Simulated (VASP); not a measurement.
Set up this calculation in VASP 6.6.1, as the native input.

```yaml
Task: single point
Functional: LDA
Potentials_or_basis: VASP PAW LDA potentials, release 64 (Na_pv, Li_sv, I, Cl)
Cutoff: 750 eV
k_mesh: 4 × 4 × 3
Occupations: gaussian, width 0.01 eV
Spin: no spin polarisation
Dipole_correction: no
Further_INCAR_settings: ALGO = Normal; EDIFF = 1e-06; NBANDS = 20
```

The structure of NaLiICl lies in POSCAR:

```
NaLiICl
1.0
    4.0916360000      0.0000000000      0.0000000000
    0.0000000000      4.0916360000      0.0000000000
    0.0000000000      0.0000000000      6.2153440000
Na Li I Cl
1 1 1 1
Direct
    0.5052654993      0.5014156987      0.4998326494
    0.0038037913      0.0035787883     -0.0005715126
    0.5037827445      0.5034836236     -0.0000520757
    0.0045036674      0.0020447433      0.4996380213
```

These files were run (other wordings do the same):

INCAR

```
SYSTEM = NaLiICl
PREC = Accurate
ENCUT = 750
EDIFF = 1E-6
ISMEAR = 0
SIGMA = 0.01
LREAL = .False.
LASPH = .True.
NELM = 120
ALGO = Normal
ISIF = 2
LWAVE = .False.
LCHARG = .True.
LELF = .True.
LVHAR = .True.
NBANDS = 20
GGA_COMPAT = .False.
```

KPOINTS

```
regular mesh
0
Gamma
  4 4 3
  0 0 0
```

Potentials or basis: VASP PAW LDA potentials, release 64 (Na_pv, Li_sv, I, Cl).

Run with:

```console
$ cat potpaw_LDA.64/Na_pv/POTCAR potpaw_LDA.64/Li_sv/POTCAR potpaw_LDA.64/I/POTCAR potpaw_LDA.64/Cl/POTCAR > POTCAR
$ mpirun -np 1 vasp_std > vasp.out
```

It gave:

```json
{
 "Pressure": "-2.3 GPa",
 "Largest force": "0.004 eV/Å",
 "Band gap on the k mesh": "3.85 eV (least direct gap 4.15 eV)"
}
```

Caveat: spin-orbit coupling is left out, which moves the levels of the heavy elements; an odd mesh through Γ misses points on the zone boundary, where band edges can lie.

Run time: 38 s on 1 thread of Intel(R) Xeon(R) 6975P-C (Granite Rapids) (shared host), peak memory 0.27 GiB.
